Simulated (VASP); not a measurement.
# PdSO in VASP: a series of runs, part 2 of 2

VASP 6.6.1.

### Step 3. Single point, PBEsol

This run uses another cell than the first one.

Contents of INCAR:

```
SYSTEM = PdSO
PREC = Accurate
ENCUT = 520
EDIFF = 1E-6
ISMEAR = -1
SIGMA = 0.02
LREAL = .False.
LASPH = .True.
NELM = 80
ALGO = Normal
ISIF = 2
LWAVE = .False.
LCHARG = .False.
LDIPOL = .True.
IDIPOL = 3
DIPOL = 0.5 0.5 0.304
GGA = PS
NBANDS = 18
```

Contents of KPOINTS:

```
regular mesh
0
Gamma
  12 12 1
  0 0 0
```

Contents of POSCAR:

```
PdSO
1.0
    3.7999230749      0.0000000000      0.0000000000
   -1.8999615374      3.2908299153      0.0000000000
    0.0000000000      0.0000000000     29.5638845584
Pd O S
1 1 1
Direct
    0.3333333333      0.6666666667      0.3025639506
    0.6666666667      0.3333333333      0.3328437159
    0.6666666667      0.3333333333      0.2778687990
```

Potentials or basis: VASP PAW PBE potentials, release 64 (Pd, O, S).

The run is started by

```console
$ cat potpaw_PBE.64/Pd/POTCAR potpaw_PBE.64/O/POTCAR potpaw_PBE.64/S/POTCAR > POTCAR
$ mpirun -np 1 vasp_std > vasp.out
```

OUTCAR:

```text
SYSTEM = PdSO
   PREC = Accurate
   ENCUT = 520
   EDIFF = 1E-6
   ISMEAR = -1
   LREAL = .False.
   LASPH = .True.
   NELM = 80
   ISIF = 2
   GGA = PS

 ion  position               nearest neighbor table
   1  0.333  0.667  0.303-   3 2.31   3 2.31   3 2.31   2 2.37   2 2.37   2 2.37
   2  0.667  0.333  0.333-   3 1.63   1 2.37   1 2.37   1 2.37
   3  0.667  0.333  0.278-   2 1.63   1 2.31   1 2.31   1 2.31

  LATTYP: Found a hexagonal cell.
 ALAT       =     3.7999230749
 C/A-ratio  =     7.7801271172

  Lattice vectors:
[... 589 lines left out ...]
  Direction    XX          YY          ZZ          XY          YZ          ZX
  --------------------------------------------------------------------------------------
  -------------------------------------------------------------------------------------
  Total       -0.0150236     -0.0150236     -0.0414080     -0.0000000      0.0000000      0.0000000
  in kB       -0.0651093     -0.0651093     -0.1794539     -0.0000000      0.0000000      0.0000000
  external PRESSURE =      -0.1032242 kB  Pullay stress =       0.0000000 kB

 VOLUME and BASIS-vectors are now :
 -----------------------------------------------------------------------------
  energy-cutoff  :      520.00
  volume of cell :      369.69
      direct lattice vectors                 reciprocal lattice vectors
     3.799923075  0.000000000  0.000000000     0.263163222  0.151937357  0.000000000
    -1.899961537  3.290829915  0.000000000     0.000000000  0.303874714  0.000000000
     0.000000000  0.000000000 29.563884558     0.000000000  0.000000000  0.033825054

 POSITION                                       TOTAL-FORCE (eV/Angst)
 -----------------------------------------------------------------------------------
     -0.00000      2.19389      8.94497        -0.000000      0.000000      0.028613
      1.89996      1.09694      9.84015         0.000000     -0.000000     -0.011199
      1.89996      1.09694      8.21488         0.000000      0.000000     -0.017415
 -----------------------------------------------------------------------------------
    total drift:                               -0.000001      0.000000      0.000193

  FREE ENERGIE OF THE ION-ELECTRON SYSTEM (eV)
  ---------------------------------------------------
  free  energy   TOTEN  =       -15.6217220702 eV

  energy  without entropy=      -15.6208284913  energy(sigma->0) =      -15.62127528

 vacuum level on the upper side and lower side of the slab         2.002         0.684
```

OSZICAR:

```text
N       E                     dE             d eps       ncg     rms          rms(c)
DAV:   1     0.182953942625E+03    0.18295E+03   -0.70886E+03   716   0.847E+02
DAV:   2     0.932045451913E+01   -0.17363E+03   -0.16256E+03  1022   0.173E+02
DAV:   3    -0.162134701892E+02   -0.25534E+02   -0.24919E+02   890   0.815E+01
[... 16 lines left out ...]
DAV:  20    -0.156216992358E+02   -0.24067E-04   -0.85656E-07   608   0.325E-03    0.243E-03
DAV:  21    -0.156217112465E+02   -0.12011E-04   -0.58431E-07   632   0.245E-03    0.985E-04
DAV:  22    -0.156217169129E+02   -0.56664E-05   -0.23377E-07   630   0.156E-03    0.889E-04
DAV:  23    -0.156217211417E+02   -0.42288E-05   -0.29275E-07   618   0.167E-03    0.965E-04
DAV:  24    -0.156217220702E+02   -0.92848E-06   -0.31154E-08   672   0.621E-04
   1 F= -.15621722E+02 E0= -.15621275E+02  d E =-.893579E-03
```

Run time: 92 s. Hardware: 1 thread of Intel Xeon 6975P-C (Granite Rapids), shared host; peak memory 0.51 GiB.

Results:

```
Free energy            : -15.6217 eV
Largest force          : 0.029 eV/Å
Band gap on the k mesh : 0.07 eV (least direct gap 0.49 eV)
```

Forces on the atoms (eV/Å):
```
Pd   0.000  0.000  0.029
O    0.000  0.000 -0.011
S    0.000  0.000 -0.017
```

Levels at points of the mesh, in eV from the valence-band top:
| k point | band 8 | band 9 | band 10 | band 11 | band 12 | band 13 | band 14 | band 15 |
| --- | --- | --- | --- | --- | --- | --- | --- | --- |
| (0.00, 0.00, 0.00) | -3.04 | -1.74 | -1.74 | 0.00 | 0.49 | 0.49 | 2.59 | 3.70 |
| (0.50, 0.00, 0.00) | -3.57 | -3.14 | -2.75 | -1.76 | 0.24 | 1.89 | 4.69 | 5.69 |

Caveat: the PAW data sets were made with another functional, which shifts forces and pressure a little.

### Step 4. Single point, PBE

This run uses another cell than the first one.

Contents of INCAR:

```
SYSTEM = PdSO
  PREC = Accurate
  ENCUT = 520
  EDIFF = 1E-6
  ISMEAR = -1
  SIGMA = 0.02
  LREAL = .FALSE.
  LASPH = .TRUE.
  NELM = 60
  ALGO = Normal
  ISIF = 2
  LWAVE = .FALSE.
  LCHARG = .FALSE.
  LDIPOL = .TRUE.
  IDIPOL = 3
  DIPOL = 0.5 0.5 0.304
  GGA = PE
  NBANDS = 18
```

Contents of KPOINTS:

```
regular mesh
0
G
  12 12 1
  0 0 0
```

Contents of POSCAR:

```
PdSO
1.0
    3.8581942808      0.0000000000      0.0000000000
   -1.9290971404      3.3412942599      0.0000000000
    0.0000000000      0.0000000000     29.5638845584
Pd O S
1 1 1
Direct
    0.3333333333      0.6666666667      0.3020434966
    0.6666666667      0.3333333333      0.3328083495
    0.6666666667      0.3333333333      0.2784246195
```

The run is started by

```console
$ cat potpaw_PBE.64/Pd/POTCAR potpaw_PBE.64/O/POTCAR potpaw_PBE.64/S/POTCAR > POTCAR
$ mpirun -np 1 vasp_std > vasp.out
```

Wall time 1.9 min (1 thread of Intel Xeon 6975P-C (Granite Rapids), shared host); peak memory 0.55 GiB.

It converged, with:

```yaml
Free_energy: -14.4096 eV
Largest_force: 0.542 eV/Å
Band_gap_on_the_k_mesh: zero (bands 11 and 12 overlap by 0.07 eV)
```

Forces in eV/Å, atoms in the order of the input:
```
Pd   0.000  0.000  0.067
O    0.000  0.000  0.475
S    0.000  0.000 -0.542
```

Levels at points of the mesh, in eV from the Fermi level:
```
           k point  band 8  band 9  band 10  band 11  band 12  band 13  band 14  band 15
(0.00, 0.00, 0.00)   -2.98   -1.76    -1.76     0.12     0.48     0.48     2.59     3.74
(0.50, 0.00, 0.00)   -3.43   -3.01    -2.66    -1.68     0.19     2.01     4.69     5.64
```

### Step 5. Single point, LDA

This run uses another cell than the first one.

Contents of INCAR:

```
SYSTEM = PdSO
PREC = Accurate ; ENCUT = 520
EDIFF = 1E-6 ; ISMEAR = -1
SIGMA = 0.02 ; LREAL = .FALSE.
LASPH = .TRUE. ; NELM = 80
ALGO = Normal ; ISIF = 2
LWAVE = .FALSE. ; LCHARG = .FALSE.
LDIPOL = .TRUE. ; IDIPOL = 3
DIPOL = 0.5 0.5 0.304 ; NBANDS = 18
```

Contents of KPOINTS:

```
Automatic mesh
0
G
  12 12 1
  0 0 0
```

POSCAR is that of step 4.

Potentials or basis: VASP PAW LDA potentials, release 64 (Pd, O, S).

The run is started by

```console
$ cat potpaw_LDA.64/Pd/POTCAR potpaw_LDA.64/O/POTCAR potpaw_LDA.64/S/POTCAR > POTCAR
$ mpirun -np 1 vasp_std > vasp.out
```

It took 1.8 min on 1 thread of Intel Xeon 6975P-C (Granite Rapids), shared host; peak memory 0.45 GiB.

It converged, with:

- Free energy: -16.6871 eV
- Largest force: 0.387 eV/Å
- Band gap on the k mesh: 0.02 eV (least direct gap 0.46 eV)

Forces on the atoms (eV/Å):
```
Pd   0.000  0.000  0.006
O    0.000  0.000 -0.387
S    0.000  0.000  0.381
```

Levels at points of the mesh, in eV from the valence-band top:
| k point | band 9 | band 10 | band 11 | band 12 | band 13 | band 14 |
| --- | --- | --- | --- | --- | --- | --- |
| (0.00, 0.00, 0.00) | -1.79 | -1.79 | 0.00 | 0.46 | 0.46 | 2.61 |
| (0.50, 0.00, 0.00) | -3.04 | -2.71 | -1.72 | 0.17 | 1.92 | 4.57 |

Caveat: the smearing spreads over this small gap.

### Step 6. The runs side by side

```tsv
level	potentials or basis	cell	gap on the mesh (eV)	largest force (eV/Å)
LDA	VASP PAW LDA potentials, release 64 (Pd, O, S)	a = 3.750, b = 3.750, c = 29.564 Å, angles 90.0, 90.0, 120.0°, 3 atoms, atomic positions A	0.18	0.05
PBEsol	VASP PAW PBE potentials, release 64 (Pd, O, S)	a = 3.800, b = 3.800, c = 29.564 Å, angles 90.0, 90.0, 120.0°, 3 atoms, atomic positions B	0.07	0.03
PBE	VASP PAW PBE potentials, release 64 (Pd, O, S)	a = 3.858, b = 3.858, c = 29.564 Å, angles 90.0, 90.0, 120.0°, 3 atoms, atomic positions C	none	0.54
LDA	VASP PAW LDA potentials, release 64 (Pd, O, S)	a = 3.858, b = 3.858, c = 29.564 Å, angles 90.0, 90.0, 120.0°, 3 atoms, atomic positions C	0.02	0.39
```

Alike in all rows: task single point; no spin polarisation; k mesh 12 × 12 × 1; cutoff (eV) 520; smearing fermi-dirac 0.02 eV.

Caveats: the PAW data sets were made with another functional, which shifts forces and pressure a little (at least some runs); the smearing spreads over this small gap (at least some runs).

Total energies depend on the potentials used, so only differences within one code and one set of settings carry meaning.
